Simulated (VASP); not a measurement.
Input of a VASP 6.6.1 run:

Contents of INCAR:

```
SYSTEM = LiV
ALGO = Normal ; EDIFF = 1E-7
ENCUT = 520 ; GGA = PE
ISIF = 2 ; ISMEAR = 0
ISPIN = 2 ; LASPH = .True.
LCHARG = .True. ; LELF = .True.
LMAXMIX = 4 ; LORBIT = 11
LREAL = .False. ; LVHAR = .True.
LWAVE = .False. ; MAGMOM = 0 1.5
NBANDS = 19 ; NELM = 150
PREC = Accurate ; SIGMA = 0.05
```

KPOINTS

```
k-points
0
Gamma
  13 13 13
  0 0 0
```

Contents of POSCAR:

```
LiV
1.0
    2.9726644984      0.0000000000      0.0000000000
    0.0000000000      2.9726644984      0.0000000000
    0.0000000000      0.0000000000      2.9726644984
Li V
1 1
Direct
    0.0000000000      0.0000000000      0.0000000000
    0.5000000000      0.5000000000      0.5000000000
```

Potentials or basis: VASP PAW PBE potentials, release 64 (Li_sv, V_sv).

Command:

```sh
$ cat potpaw_PBE.64/Li_sv/POTCAR potpaw_PBE.64/V_sv/POTCAR > POTCAR
$ mpirun -np 1 vasp_std > vasp.out
```

(1) What does it give for the net moment?

(2) What does it give for the band gap on the k mesh?

## Answers

(1) 0.00 μB per cell.

(2) zero (filled and empty bands overlap).

Caveat: the moments typed at the start vanished in this run.

The PBE single point behind this (2 atoms in its input) needed 30 s of wall time on one MPI rank of Intel Xeon 6975P-C (Granite Rapids). The host was shared with other jobs, which can slow a run.
